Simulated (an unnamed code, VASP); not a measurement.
## PbS: VASP beside the unnamed code

```xyz
4
Lattice="2.9405 -2.9000 0.0000 2.9405 2.9000 0.0000 -1.0801 0.0000 11.7093" Properties=species:S:1:pos:R:3 pbc="T T T"
Pb    3.8740    0.0000    7.4516
Pb    0.9270    0.0000    4.2577
S     0.9319    0.0000    7.0092
S     3.8690    0.0000    4.7001
```

Alike in both runs: task electric field gradients; functional PBE; k mesh 8 × 8 × 3; occupations fermi-dirac, width 0.01 eV; no spin polarisation.

|  | VASP | unnamed code |
| --- | --- | --- |
| version | VASP 6.6.1 | unnamed code |
| potentials or method | VASP PAW PBE potentials, release 64 (Pb_d, S) | plane-wave PAW, scalar-relativistic |
| plane-wave cutoff (eV) | 400 | 420 |
| valence electrons in the cell | 40 | 40 |

|  | VASP | unnamed code | unnamed code less VASP |
| --- | --- | --- | --- |
| gap on the k mesh at the Fermi level (eV) | 1.25 | 1.25 | +0.001 |
| rms of the force components (eV/Å) | 0.170 | 0.168 | -0.0014 |
| size of Vzz on the site where it differs most (V/Å²) | 134.2 | 127.1 | -7.03 |

Atom by atom the forces differ by 0.002 eV/Å (rms over components). The functional is the same, so the differences come from potentials, cutoffs and numerics.

Neither program's run includes spin-orbit coupling.

Run times:

|  | VASP | unnamed code |
| --- | --- | --- |
| wall time | not given | 25 s |
| run on | 1 core | 1 thread |
| processor | virtual AMD Turin | Arm Neoverse V1 |
| launch command | `mpirun -np 1 vasp_std > vasp.out` | `dft run input.yaml --threads 1 --pin off --max-ram 3072MiB --backend cpu --events-out ev --progress --plain --runs-dir out` |

Each run was timed once on a host shared with other jobs, which can slow it. A run may also have computed things that aren't shown. The unnamed code was a development build.
